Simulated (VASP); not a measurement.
ZnS, 4 atoms in the cell. Symmetry: Imm2, No. 44, orthorhombic system. The conventional cell has a = 3.736 Å, b = 4.050 Å, c = 5.728 Å, α = 90.00°, β = 90.00°, γ = 90.00°. Within 3.2 Å of Zn (site symmetry mm2) lie 4 S at 2.39 to 2.45 Å. S (site symmetry mm2) has 4 Zn at 2.39 to 2.45 Å within 3.2 Å. 

```yaml
Program: VASP 6.6.1
Task: single point
Functional: r2SCAN
Potentials_or_basis: VASP PAW PBE potentials, release 64 (Zn, S)
Cutoff: 550 eV
k_mesh: 8 × 6 × 8
Occupations: gaussian, width 0.02 eV
Spin: no spin polarisation
Dipole_correction: no
Further_INCAR_settings: ALGO = Normal; EDIFF = 1e-06; NBANDS = 26
```

Potentials or basis: VASP PAW PBE potentials, release 64 (Zn, S).

Command:

```console
$ cat potpaw_PBE.64/Zn/POTCAR potpaw_PBE.64/S/POTCAR > POTCAR
$ cp INCAR.step1 INCAR
$ mpirun -np 1 vasp_std > vasp.out
$ cp INCAR.step2 INCAR
$ mpirun -np 1 vasp_std > vasp.out
```

Hardware: 1 thread of AMD EPYC 9755 128-Core Processor, on a shared host.

Question: How long does it take, and how much memory?

Answer: It took 21 min on 1 thread of AMD EPYC 9755 128-Core Processor, with other jobs on the host, peak memory 0.32 GiB. Counts: k points 100.
